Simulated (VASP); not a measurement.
# H2Pb12O in VASP: relaxation of the atoms with PBE+D3(BJ)

Aim: the relaxation of the atoms of H2Pb12O with PBE+D3(BJ).

Everything below comes from runs of VASP 6.6.1. Logs are shortened: lines on timing, memory, paths and dates and some standing lists are left out, and cuts for length are marked.

## 1. The cell of the first run

The cell holds a slab with vacuum, 15 atoms: a = 7.014 Å, b = 7.014 Å, c = 23.727 Å, α = 90.00°, β = 90.00°, γ = 120.00°.

## 2. Relaxation of the atoms, PBE+D3(BJ)

File INCAR:

```
SYSTEM = H2Pb12O
PREC     = Accurate       ! precision mode
ENCUT    = 520            ! plane-wave cutoff, eV
EDIFF    = 1E-7           ! SCF threshold, eV
ISMEAR   = 0              ! smearing method
SIGMA    = 0.1            ! smearing width, eV
LREAL    = Auto         
LASPH    = .True.         ! aspherical terms in the spheres
NELM     = 60             ! most SCF steps
ALGO     = Normal         ! electronic algorithm
ISIF     = 2              ! what is computed and relaxed
LWAVE    = .False.        ! write WAVECAR
LCHARG   = .False.        ! write CHGCAR
LDIPOL   = .True.       
IDIPOL   = 3            
DIPOL    = 0.5 0.5 0.509
GGA      = PE             ! functional
IVDW     = 12             ! dispersion correction
IBRION   = 2              ! ionic algorithm
NSW      = 100            ! ionic steps
EDIFFG   = -0.04          ! ionic threshold
KPAR     = 2
```

File KPOINTS:

```
regular mesh
0
Gamma
  3 3 1
  0 0 0
```

File POSCAR:

```
H2Pb12O
1.0
    7.0141808633      0.0000000000      0.0000000000
   -3.5070904316      6.0744588143      0.0000000000
    0.0000000000      0.0000000000     23.7270546929
Pb O H
12 1 2
Selective dynamics
Direct
    0.3333333333      0.1666666667      0.3371678493  F F F
    0.3333333333      0.6666666667      0.3371678493  F F F
    0.8333333333      0.1666666667      0.3371678493  F F F
    0.8333333333      0.6666666667      0.3371678493  F F F
    0.6666666667      0.3333333333      0.4578540188  T T T
    0.6666666667      0.8333333333      0.4578540188  T T T
    0.1666666667      0.3333333333      0.4578540188  T T T
    0.1666666667      0.8333333333      0.4578540188  T T T
    0.0000000000      0.5000000000      0.5785401884  T T T
    0.0000000000      0.0000000000      0.5785401884  T T T
    0.5000000000      0.5000000000      0.5785401884  T T T
    0.5000000000      0.0000000000      0.5785401884  T T T
    0.0000000000      0.5000000000      0.7142502477  T T T
   -0.0224550034      0.6285990949      0.7142502477  T T T
    0.1619505542      0.5647728198      0.7142502477  T T T
```

Potentials or basis: VASP PAW PBE potentials, release 64 (Pb_d, O, H).

Command:

```bash
cat potpaw_PBE.64/Pb_d/POTCAR potpaw_PBE.64/O/POTCAR potpaw_PBE.64/H/POTCAR > POTCAR
mpirun -np 4 vasp_std > vasp.out
```

OUTCAR:

```text
SYSTEM = H2Pb12O
   PREC = Accurate
   ENCUT = 520
   EDIFF = 1E-7
   ISMEAR = 0
   LREAL = Auto
   LASPH = .True.
   NELM = 60
   ISIF = 2
   GGA = PE
   IVDW = 12
   IBRION = 2
   NSW = 100
   EDIFFG = -0.04
 IVDW          = 12

 ion  position               nearest neighbor table
   1  0.333  0.167  0.337-   7 3.51   8 3.51   5 3.51   2 3.51   2 3.51   4 3.51   4 3.51   3 3.51
                             3 3.51
   2  0.333  0.667  0.337-   8 3.51   7 3.51   6 3.51   1 3.51   1 3.51   3 3.51   3 3.51   4 3.51
                             4 3.51
   3  0.833  0.167  0.337-   5 3.51   6 3.51   7 3.51   4 3.51   4 3.51   2 3.51   2 3.51   1 3.51
                             1 3.51
   4  0.833  0.667  0.337-   6 3.51   5 3.51   8 3.51   3 3.51   3 3.51   1 3.51   1 3.51   2 3.51
                             2 3.51
   5  0.667  0.333  0.458-   3 3.51   4 3.51   1 3.51   6 3.51   6 3.51   8 3.51   8 3.51   7 3.51
                             7 3.51  12 3.51   9 3.51  11 3.51
   6  0.667  0.833  0.458-   4 3.51   3 3.51   2 3.51   5 3.51   5 3.51   7 3.51   7 3.51   8 3.51
                             8 3.51  11 3.51  10 3.51  12 3.51
   7  0.167  0.333  0.458-   1 3.51   2 3.51   3 3.51   8 3.51   8 3.51   6 3.51   6 3.51   5 3.51
                             5 3.51  10 3.51  11 3.51   9 3.51
   8  0.167  0.833  0.458-   2 3.51   1 3.51   4 3.51   7 3.51   7 3.51   5 3.51   5 3.51   6 3.51
                             6 3.51   9 3.51  12 3.51  10 3.51
   9  0.000  0.500  0.579-  10 3.51  10 3.51  12 3.51  12 3.51  11 3.51  11 3.51   8 3.51   5 3.51
                             7 3.51
  10  0.000  0.000  0.579-   9 3.51   9 3.51  11 3.51  11 3.51  12 3.51  12 3.51   7 3.51   6 3.51
                             8 3.51
  11  0.500  0.500  0.579-  12 3.51  12 3.51  10 3.51  10 3.51   9 3.51   9 3.51   6 3.51   7 3.51
                             5 3.51
  12  0.500  0.000  0.579-  11 3.51  11 3.51   9 3.51   9 3.51  10 3.51  10 3.51   5 3.51   8 3.51
                             6 3.51
  13  0.000  0.500  0.714-  14 0.99  15 0.99
  14  0.978  0.629  0.714-  13 0.99
  15  0.162  0.565  0.714-  13 0.99

  LATTYP: Found a hexagonal cell.
 ALAT       =     7.0141808633
 C/A-ratio  =     3.3827263875

  Lattice vectors:

 A1 = (   7.0141808633,   0.0000000000,   0.0000000000)
 A2 = (  -3.5070904316,   6.0744588143,   0.0000000000)
 A3 = (   0.0000000000,   0.0000000000,  23.7270546929)

Analysis of symmetry for initial positions (statically):
=====================================================================
 Subroutine PRICEL returns:
 Original cell was already a primitive cell.

 Routine SETGRP: Setting up the symmetry group for a
 hexagonal supercell.

 Subroutine GETGRP returns: Found  1 space group operations
 (whereof  1 operations were pure point group operations)
 out of a pool of 24 trial point group operations.

[... 173 lines left out ...]

--------------------------------------- Ionic step        1  -------------------------------------------

 number of electron     175.9999995 magnetization

 Free energy of the ion-electron system (eV)
  ---------------------------------------------------
  ext. energy  EPLUGINS =         0.00000000
  ---------------------------------------------------
  free energy    TOTEN  =       -55.19330798 eV

  energy without entropy =      -55.11404140  energy(sigma->0) =      -55.15367469

------------------------ aborting loop because EDIFF is reached ----------------------------------------

 Edisp (eV)   -3.56065

 E8    (eV) :    -1.8495
[... 38 lines left out ...]
  FREE ENERGIE OF THE ION-ELECTRON SYSTEM (eV)
  ---------------------------------------------------
  free  energy   TOTEN  =       -58.7539594768 eV

  energy  without entropy=      -58.6746928889  energy(sigma->0) =      -58.71432618

 dipolmoment           0.000000      0.000000      0.000397 electrons x Angstroem

--------------------------------------- Ionic step        2  -------------------------------------------

 number of electron     176.0000002 magnetization

------------------------ aborting loop because EDIFF is reached ----------------------------------------
[... 95 lines left out ...]
  FREE ENERGIE OF THE ION-ELECTRON SYSTEM (eV)
  ---------------------------------------------------
  free  energy   TOTEN  =       -58.7647052524 eV

  energy  without entropy=      -58.6854176382  energy(sigma->0) =      -58.72506145

 vacuum level on the upper side and lower side of the slab       (xc-potential included)        -0.352        -0.000

[... ionic steps 4 to 34 ...]

--------------------------------------- Ionic step       35  -------------------------------------------

 number of electron     176.0000004 magnetization

------------------------ aborting loop because EDIFF is reached ----------------------------------------
[... 101 lines left out ...]
--------------------------------------- Ionic step       37  -------------------------------------------

 number of electron     176.0000004 magnetization

 dipolmoment           0.000000      0.000000     -0.081410 electrons x Angstroem

 Free energy of the ion-electron system (eV)
  ---------------------------------------------------
  ext. energy  EPLUGINS =         0.00000000
  ---------------------------------------------------
  free energy    TOTEN  =       -55.21245700 eV

  energy without entropy =      -55.13785321  energy(sigma->0) =      -55.17515511

 E-fermi :   0.3200     XC(G=0):  -4.5998

 val. band max:        0.2845268848   @ k =   0.3333  -0.0000   0.0000
 cond. band min:       0.3209016874   @ k =   0.3333  -0.0000   0.0000
 fundamental gap:      0.0363748026
 Fermi energy:         0.3200075121

 k-point     1 :       0.0000    0.0000    0.0000
  band No.  band energies     occupation
      1     -21.6957      2.00000
      2     -16.9491      2.00000
      3     -16.9449      2.00000
      4     -16.9439      2.00000
      5     -16.9237      2.00000
      6     -16.9224      2.00000
[... 504 lines left out ...]
     99       2.7105      0.00000
    100       2.7182      0.00000
 [bands above 100 left out]

------------------------ aborting loop because EDIFF is reached ----------------------------------------

 vacuum level on the upper side and lower side of the slab       (xc-potential included)        -0.264         0.070

 Edisp (eV)   -3.56404

 E8    (eV) :    -1.8506

  FORCE on cell =-STRESS in cart. coord.  units (eV):
  Direction    XX          YY          ZZ          XY          YZ          ZX
  --------------------------------------------------------------------------------------
  -------------------------------------------------------------------------------------
  Total      -5.90206    -6.08809    -0.59276     0.00938     0.16352     0.04735
  in kB      -9.35375    -9.64857    -0.93943     0.01487     0.25915     0.07504
  external pressure =       -6.65 kB  Pullay stress =        0.00 kB
[... 30 lines left out ...]
  FREE ENERGIE OF THE ION-ELECTRON SYSTEM (eV)
  ---------------------------------------------------
  free  energy   TOTEN  =       -58.7764937407 eV

  energy  without entropy=      -58.7018899482  energy(sigma->0) =      -58.73919184

 reached required accuracy - stopping structural energy minimisation

 vacuum level on the upper side and lower side of the slab         3.888         4.225
```

CONTCAR:

```text
H2Pb12O
   1.00000000000000
     7.0141808633000000    0.0000000000000000    0.0000000000000000
    -3.5070904316000000    6.0744588142999998    0.0000000000000000
     0.0000000000000000    0.0000000000000000   23.7270546929000012
  Pb              O               H
    12     1     2
Selective dynamics
Direct
     0.3333333332999970    0.1666666667000030    0.3371678493000019   F   F   F
[... 20 lines left out ...]
  0.00000000E+00  0.00000000E+00  0.00000000E+00
  0.00000000E+00  0.00000000E+00  0.00000000E+00
  0.00000000E+00  0.00000000E+00  0.00000000E+00
  0.00000000E+00  0.00000000E+00  0.00000000E+00
  0.00000000E+00  0.00000000E+00  0.00000000E+00
  0.00000000E+00  0.00000000E+00  0.00000000E+00
  0.00000000E+00  0.00000000E+00  0.00000000E+00
  0.00000000E+00  0.00000000E+00  0.00000000E+00
  0.00000000E+00  0.00000000E+00  0.00000000E+00
  0.00000000E+00  0.00000000E+00  0.00000000E+00
```

It took 1.6 h on 4 MPI ranks of AMD EPYC 9R45 (Zen 5), shared host; peak memory 0.79 GiB.

Results:

```
Free energy                : -58.7765 eV
Energy gained by relaxing  : 1.5 meV/atom
Ionic steps                : 37
Band gap on the k mesh     : zero (bands 88 and 89 overlap by 1.05 eV)
Dispersion energy per atom : -0.238 eV
```

The path:
| step | energy change (eV) | largest force on free atoms (eV/Å) | pressure (GPa) |
| --- | --- | --- | --- |
| 1 | 0.0000 | 0.7688 | -0.76 |
| 2 | 0.0728 | 2.6934 | -0.47 |
| 3 | -0.0107 | 0.1087 | -0.68 |
| 4 | -0.0120 | 0.0764 | -0.68 |
| 5 | -0.0127 | 0.0818 | -0.68 |
| 6 | -0.0136 | 0.0822 | -0.69 |
| 7 | -0.0159 | 0.0933 | -0.69 |
| 8 | -0.0174 | 0.1801 | -0.70 |
| 9 | -0.0178 | 0.1081 | -0.69 |
| 10 | -0.0180 | 0.0506 | -0.68 |
| 11 | -0.0181 | 0.0504 | -0.68 |
| 12 | -0.0184 | 0.0492 | -0.68 |
| 13 | -0.0188 | 0.0725 | -0.68 |
| 14 | -0.0192 | 0.1651 | -0.68 |
| 15 | -0.0193 | 0.1413 | -0.68 |
| 16 | -0.0196 | 0.0803 | -0.68 |
| 17 | -0.0198 | 0.1240 | -0.67 |
| 18 | -0.0199 | 0.1243 | -0.67 |
| 19 | -0.0202 | 0.1313 | -0.67 |
| 20 | -0.0202 | 0.1758 | -0.66 |
| 21 | -0.0205 | 0.1128 | -0.67 |
| 22 | -0.0206 | 0.0773 | -0.67 |
| 23 | -0.0208 | 0.0509 | -0.67 |
| 24 | -0.0210 | 0.0658 | -0.67 |
| 25 | -0.0212 | 0.0450 | -0.67 |
| 26 | -0.0212 | 0.0463 | -0.67 |
| 27 | -0.0213 | 0.0446 | -0.67 |
| 28 | -0.0215 | 0.1144 | -0.66 |
| 29 | -0.0216 | 0.0993 | -0.67 |
| 30 | -0.0218 | 0.0546 | -0.67 |
| 31 | -0.0220 | 0.0851 | -0.67 |
| 32 | -0.0220 | 0.1010 | -0.67 |
| 33 | -0.0221 | 0.0938 | -0.67 |
| 34 | -0.0223 | 0.0730 | -0.68 |
| 35 | -0.0223 | 0.0775 | -0.67 |
| 36 | -0.0224 | 0.0636 | -0.67 |
| 37 | -0.0225 | 0.0340 | -0.66 |

Final structure:
```
CELL_PARAMETERS angstrom
7.01418 0.00000 0.00000
-3.50709 6.07446 0.00000
0.00000 0.00000 23.72705
ATOMIC_POSITIONS crystal
Pb 0.33333 0.16667 0.33717
Pb 0.33333 0.66667 0.33717
Pb 0.83333 0.16667 0.33717
Pb 0.83333 0.66667 0.33717
Pb 0.66569 0.33160 0.45788
Pb 0.66738 0.83391 0.45774
Pb 0.16472 0.33021 0.45751
Pb 0.16677 0.83449 0.45667
Pb 0.99640 0.49493 0.58175
Pb 0.99935 0.99448 0.57676
Pb 0.49815 0.50121 0.57927
Pb 0.49418 0.99320 0.57738
O 0.00571 0.50784 0.70879
H 0.98265 0.63331 0.71262
H 0.16445 0.57036 0.71250
```

Caveat: spin-orbit coupling is left out, which moves the levels of the heavy elements.

The gap in the log of VASP goes by the Fermi energy; the results here count the filled bands.